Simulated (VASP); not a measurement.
# Mg in VASP: single point with PBEsol

Aim: the single point of Mg with PBEsol.

All numbers are computed with VASP 6.6.1; they aren't measurements. Logs are shortened: lines on timing, memory, paths and dates and some standing lists are left out, and cuts for length are marked.

## 1. The cell of the first run

The cell holds a slab with vacuum, 3 atoms: a = 3.270 Å, b = 3.270 Å, c = 25.712 Å, α = 90.00°, β = 90.00°, γ = 120.00°.

## 2. Single point, PBEsol

The input, INCAR:

```
SYSTEM = Mg
PREC = Accurate
ENCUT = 520
EDIFF = 1E-6
ISMEAR = 1
SIGMA = 0.1
LREAL = .FALSE.
LASPH = .TRUE.
NELM = 120
ALGO = Normal
ISIF = 2
LWAVE = .FALSE.
LCHARG = .FALSE.
LDIPOL = .TRUE.
IDIPOL = 3
DIPOL = 0.5 0.5 0.368
GGA = PS
NBANDS = 10
GGA_COMPAT = .FALSE.
NELMDL = -8
```

The input, KPOINTS:

```
regular mesh
0
G
  12 12 1
  0 0 0
```

The input, POSCAR:

```
Mg
1.0
    3.2702224421      0.0000000000      0.0000000000
   -1.6351112210      2.8320957109      0.0000000000
    0.0000000000      0.0000000000     25.7120565957
Mg
3
Direct
    0.6666666667      0.3333333333      0.2722458227
    0.3333333333      0.6666666667      0.3680313297
    0.6666666667      0.3333333333      0.4625961915
```

Potentials or basis: VASP PAW PBE potentials, release 64 (Mg).

The run is started by

```sh
$ cat potpaw_PBE.64/Mg/POTCAR > POTCAR
$ mpirun -np 1 vasp_std > vasp.out
```

OUTCAR:

```text
SYSTEM = Mg
   PREC = Accurate
   ENCUT = 520
   EDIFF = 1E-6
   ISMEAR = 1
   LREAL = .FALSE.
   LASPH = .TRUE.
   NELM = 120
   ISIF = 2
   GGA = PS
   NELMDL = -8

 ion  position               nearest neighbor table
   1  0.667  0.333  0.272-   2 3.10   2 3.10   2 3.10
   2  0.333  0.667  0.368-   3 3.08   3 3.08   3 3.08   1 3.10   1 3.10   1 3.10
   3  0.667  0.333  0.463-   2 3.08   2 3.08   2 3.08

  LATTYP: Found a hexagonal cell.
 ALAT       =     3.2702224421
 C/A-ratio  =     7.8624794034

  Lattice vectors:

 A1 = (   3.2702224421,   0.0000000000,   0.0000000000)
 A2 = (  -1.6351112210,   2.8320957109,   0.0000000000)
 A3 = (   0.0000000000,   0.0000000000,  25.7120565957)

Analysis of symmetry for initial positions (statically):
=====================================================================
 Subroutine PRICEL returns:
 Original cell was already a primitive cell.

 Routine SETGRP: Setting up the symmetry group for a
 hexagonal supercell.

 Subroutine GETGRP returns: Found  6 space group operations
 (whereof  6 operations were pure point group operations)
 out of a pool of 24 trial point group operations.

The static configuration has the point symmetry C_3v.

Analysis of symmetry for dynamics (positions and initial velocities):
=====================================================================
 Subroutine PRICEL returns:
 Original cell was already a primitive cell.

 Routine SETGRP: Setting up the symmetry group for a
 hexagonal supercell.

 Subroutine GETGRP returns: Found  6 space group operations
 (whereof  6 operations were pure point group operations)
 out of a pool of 24 trial point group operations.

The dynamic configuration has the point symmetry C_3v.

 Subroutine INISYM returns: Found  6 space group operations
 (whereof  6 operations are pure point group operations),
 and found     1 'primitive' translations

----------------------------------------------------------------------------------------

                                     Primitive cell

  volume of cell :     238.1343

  direct lattice vectors                    reciprocal lattice vectors
     3.270222442  0.000000000  0.000000000     0.305789596  0.176547706  0.000000000
    -1.635111221  2.832095711  0.000000000     0.000000000  0.353095411  0.000000000
     0.000000000  0.000000000 25.712056596     0.000000000  0.000000000  0.038892260

  length of vectors
     3.270222442  3.270222442 25.712056596     0.353095411  0.353095411  0.038892260

  position of ions in fractional coordinates (direct lattice)
     0.666666667  0.333333333  0.272245823
     0.333333333  0.666666667  0.368031330
     0.666666667  0.333333333  0.462596191

  ion indices of the primitive-cell ions
   primitive index   ion index
                 1           1
                 2           2
                 3           3

----------------------------------------------------------------------------------------

 KPOINTS: regular mesh

Automatic generation of k-mesh.
 Grid dimensions read from file:
 generate k-points for:   12   12    1

 Generating k-lattice:

  Cartesian coordinates                     Fractional coordinates (reciprocal lattice)
     0.025482466  0.014712309  0.000000000     0.083333333  0.000000000  0.000000000
     0.000000000  0.029424618  0.000000000     0.000000000  0.083333333  0.000000000
     0.000000000  0.000000000  0.038892260     0.000000000  0.000000000  1.000000000

  Length of vectors
     0.029424618  0.029424618  0.038892260

  Shift w.r.t. Gamma in fractional coordinates (k-lattice)
     0.000000000  0.000000000  0.000000000

 Subroutine IBZKPT returns following result:
 ===========================================

 Found     19 irreducible k-points:

 Following reciprocal coordinates:
            Coordinates               Weight
  0.000000  0.000000  0.000000      1.000000
  0.083333 -0.000000  0.000000      6.000000
  0.166667 -0.000000  0.000000      6.000000
  0.250000  0.000000  0.000000      6.000000
  0.333333  0.000000  0.000000      6.000000
  0.416667  0.000000  0.000000      6.000000
[... 11 lines left out ...]
  0.333333  0.250000  0.000000     12.000000
  0.333333  0.333333  0.000000      2.000000
   k-points           NKPTS =     19   k-points in BZ     NKDIM =     19   number of bands    NBANDS=     10
   number of dos      NEDOS =    301   number of ions     NIONS =      3
   total plane-waves  NPLWV = 110592
   dimension x,y,z NGX =    24 NGY =   24 NGZ =  192
   dimension x,y,z NGXF=    48 NGYF=   48 NGZF=  384
   ions per type =               3
   NGX,Y,Z   is equivalent  to a cutoff of  12.20, 12.20, 12.41 a.u.
   NGXF,Y,Z  is equivalent  to a cutoff of  24.40, 24.40, 24.83 a.u.
 SYSTEM =  Mg
   PREC   = accura    normal or accurate (medium, high low for compatibility)
   ISTART =      0    job   : 0-new  1-cont  2-samecut
   ICHARG =      2    charge: 1-file 2-atom 10-const
   ISPIN  =      1    spin polarized calculation?
   LNONCOLLINEAR =      F non collinear calculations
   LSORBIT =      F    spin-orbit coupling
   LASPH  =      T    aspherical Exc in radial PAW
   ENCUT  =  520.0 eV  38.22 Ry    6.18 a.u.   6.08  6.08 47.81*2*pi/ulx,y,z
   NELM   =    120;   NELMIN=  2; NELMDL= -8     # of ELM steps
   EDIFF  = 0.1E-05   stopping-criterion for ELM
   LREAL  =      F    real-space projection
[... 7 lines left out ...]
   TEBEG  =    0.0;   TEEND  =   0.0 temperature during run
   PSTRESS=    0.0 pullay stress
   NELECT =       6.0000    total number of electrons
   NUPDOWN=      -1.0000    fix difference up-down
   EMIN   =  10.00;   EMAX   =-10.00  energy-range for DOS
   EFERMI =   0.00;   METHOD = LEGACY
   ISMEAR =     1;   SIGMA  =   0.10  broadening in eV -4-tet -1-fermi 0-gaus
   EFERMI_NEDOS =   21; number of points for ismear=-14 and -15
   IALGO  =     38    algorithm
   IMIX   =      4    mixing-type and parameters
     AMIX     =   0.40;   BMIX     =  1.00
     AMIX_MAG =   1.60;   BMIX_MAG =  1.00
  volume/ion in A,a.u.               =      79.38       535.67
  Fermi-wavevector in a.u.,A,eV,Ry     =   0.479937  0.906950  3.133964  0.230340
  Thomas-Fermi vector in A             =   1.477223
   LORBIT       =      0    0 simple, 1 ext, 2 COOP (PROOUT), +10 PAW based schemes
   GGA     = PS    functional components
   LHFCALC =     F    Hartree Fock is set to
   AEXX    =    0.0000 exact exchange contribution
   IVDW    =     0    specifies the selected vdW correction
   LEPSILON=     F    determine dielectric tensor
   LRPA    =     F    only Hartree local field effects (RPA)
 non-spin polarized calculation
 Methfessel and Paxton  Order N= 1 SIGMA  =   0.10
  energy-cutoff  :      520.00
  volume of cell :      238.13
 maximum number of plane-waves:      6460
   NGX = 13   NGY = 13   NGZ = 95

 dipolmoment           0.000000      0.000000      0.000006 electrons x Angstroem

 number of electron       6.0000000 magnetization

 dipolmoment           0.000000      0.000000     -0.000020 electrons x Angstroem

 Free energy of the ion-electron system (eV)
  ---------------------------------------------------
  ext. energy  EPLUGINS =         0.00000000
  ---------------------------------------------------
  free energy    TOTEN  =        -4.36170568 eV

  energy without entropy =       -4.36251704  energy(sigma->0) =       -4.36197614

 E-fermi :  -1.9751     XC(G=0):  -3.1513

 val. band max:       -2.0302507418   @ k =   0.5000   0.0000   0.0000
 cond. band min:      -1.9580869480   @ k =   0.1667  -0.0000   0.0000
 fundamental gap:      0.0721637938
 Fermi energy:        -1.9751480958

 k-point     1 :       0.0000    0.0000    0.0000
  band No.  band energies     occupation
      1      -8.3085      2.00000
      2      -6.8725      2.00000
      3      -4.6104      2.00000
      4      -2.4460      2.00000
      5       0.1741      0.00000
      6       1.4773      0.00000
      7       1.8670      0.00000
      8       2.6669      0.00000
      9       2.7164      0.00000
     10       4.3361      0.00000

 k-point     2 :       0.0833   -0.0000    0.0000
  band No.  band energies     occupation
      1      -8.1784      2.00000
      2      -6.7435      2.00000
      3      -4.4823      2.00000
      4      -2.3240      2.00001
      5       0.2972      0.00000
      6       1.6048      0.00000
      7       1.9957      0.00000
      8       2.7929      0.00000
      9       2.8433      0.00000
     10       4.4566      0.00000

 k-point     3 :       0.1667   -0.0000    0.0000
  band No.  band energies     occupation
      1      -7.7892      2.00000
      2      -6.3578      2.00000
      3      -4.0997      2.00000
      4      -1.9581      0.71584
      5       0.6583      0.00000
      6       1.9852      0.00000
      7       2.3788      0.00000
      8       3.1569      0.00000
      9       3.2184      0.00000
     10       4.1539      0.00000

 k-point     4 :       0.2500    0.0000    0.0000
  band No.  band energies     occupation
      1      -7.1441      2.00000
      2      -5.7185      2.00000
      3      -3.4681      2.00000
      4      -1.3484     -0.00000
      5       1.1203      0.00000
      6       2.0332      0.00000
      7       2.5707      0.00000
      8       3.0447      0.00000
      9       3.1627      0.00000
     10       3.8321      0.00000

 k-point     5 :       0.3333    0.0000    0.0000
  band No.  band energies     occupation
      1      -6.2483      2.00000
      2      -4.8316      2.00000
      3      -2.6083      2.00000
      4      -0.4975     -0.00000
      5      -0.2447     -0.00000
      6       1.1133      0.00000
      7       2.2312      0.00000
      8       3.3234      0.00000
      9       3.5438      0.00000
     10       3.9376      0.00000

 k-point     6 :       0.4167    0.0000    0.0000
  band No.  band energies     occupation
      1      -5.1099      2.00000
      2      -3.7099      2.00000
      3      -2.2412      2.00110
      4      -1.2926     -0.00000
      5      -0.6925     -0.00000
      6       0.6093      0.00000
      7       1.5175      0.00000
      8       3.3076      0.00000
      9       3.5587      0.00000
     10       4.6871      0.00000
[... 118 lines left out ...]
 k-point    16 :       0.4167    0.1667    0.0000
  band No.  band energies     occupation
      1      -3.4282      2.00000
      2      -3.3143      2.00000
      3      -2.2404      2.00114
      4      -1.6584     -0.00007
      5       0.1409      0.00000
      6       0.2680      0.00000
      7       1.4068      0.00000
      8       2.1226      0.00000
      9       2.3852      0.00000
     10       2.6715      0.00000

 k-point    17 :       0.2500    0.2500    0.0000
  band No.  band energies     occupation
      1      -4.8585      2.00000
      2      -3.4604      2.00000
      3      -1.4065     -0.00000
      4      -0.4337     -0.00000
      5      -0.1485     -0.00000
      6       0.6074      0.00000
      7       0.8945      0.00000
      8       1.4240      0.00000
      9       2.9628      0.00000
     10       3.5343      0.00000

 k-point    18 :       0.3333    0.2500    0.0000
  band No.  band energies     occupation
      1      -3.6174      2.00000
      2      -2.2645      2.00033
      3      -2.1662      2.02111
      4      -0.8059     -0.00000
      5      -0.7192     -0.00000
      6       0.2509      0.00000
      7       0.9040      0.00000
      8       1.6816      0.00000
      9       2.0591      0.00000
     10       3.1092      0.00000

 k-point    19 :       0.3333    0.3333    0.0000
  band No.  band energies     occupation
      1      -2.3986      2.00000
      2      -2.2459      2.00087
      3      -2.1826      2.01249
      4      -1.3186     -0.00000
      5      -0.9508     -0.00000
      6      -0.1502     -0.00000
      7       1.1432      0.00000
      8       1.6509      0.00000
      9       1.8249      0.00000
     10       3.0385      0.00000

------------------------ aborting loop because EDIFF is reached ----------------------------------------

 vacuum level on the upper side and lower side of the slab       (xc-potential included)        -0.008        -0.008

  FORCE on cell =-STRESS in cart. coord.  units (eV):
  Direction    XX          YY          ZZ          XY          YZ          ZX
  --------------------------------------------------------------------------------------
  -------------------------------------------------------------------------------------
  Total       -1.5873926     -1.5873926      0.9049197     -0.0000000      0.0000000     -0.0000000
  in kB      -10.6800403    -10.6800403      6.0883358     -0.0000000      0.0000000     -0.0000000
  external PRESSURE =      -5.0905816 kB  Pullay stress =       0.0000000 kB

 VOLUME and BASIS-vectors are now :
 -----------------------------------------------------------------------------
  energy-cutoff  :      520.00
  volume of cell :      238.13
      direct lattice vectors                 reciprocal lattice vectors
     3.270222442  0.000000000  0.000000000     0.305789596  0.176547706  0.000000000
    -1.635111221  2.832095711  0.000000000     0.000000000  0.353095411  0.000000000
     0.000000000  0.000000000 25.712056596     0.000000000  0.000000000  0.038892260

 POSITION                                       TOTAL-FORCE (eV/Angst)
 -----------------------------------------------------------------------------------
      1.63511      0.94403      7.00000        -0.000000      0.000000     -0.158649
     -0.00000      1.88806      9.46284         0.000000      0.000000     -0.053491
      1.63511      0.94403     11.89430         0.000000     -0.000000      0.212140
 -----------------------------------------------------------------------------------
    total drift:                               -0.000000      0.000000     -0.000003

  FREE ENERGIE OF THE ION-ELECTRON SYSTEM (eV)
  ---------------------------------------------------
  free  energy   TOTEN  =        -4.3617056828 eV

  energy  without entropy=       -4.3625170409  energy(sigma->0) =       -4.36197614

 vacuum level on the upper side and lower side of the slab         1.891         1.891
```

Wall time 52 s (1 thread of Intel Xeon 8481C, shared host); peak memory 0.3 GiB.

Results:

```yaml
Free_energy: -4.3617 eV
Largest_force: 0.212 eV/Å
Band_gap_on_the_k_mesh: zero (bands 3 and 4 overlap by 1.04 eV)
```

Forces on the atoms (eV/Å):
```
Mg   0.000  0.000 -0.159
Mg   0.000  0.000 -0.053
Mg   0.000  0.000  0.212
```

Levels at points of the mesh, in eV from the Fermi level:
| k point | band 1 | band 2 | band 3 | band 4 | band 5 | band 6 | band 7 | band 8 |
| --- | --- | --- | --- | --- | --- | --- | --- | --- |
| (0.00, 0.00, 0.00) | -6.33 | -4.90 | -2.64 | -0.47 | 2.15 | 3.45 | 3.84 | 4.64 |
| (0.50, 0.00, 0.00) | -1.82 | -1.71 | -0.62 | -0.06 | 1.83 | 2.04 | 3.75 | 4.12 |

Caveat: the PAW data sets were made with another functional, which shifts forces and pressure a little.

The gap in the log of VASP goes by the Fermi energy; the results here count the filled bands.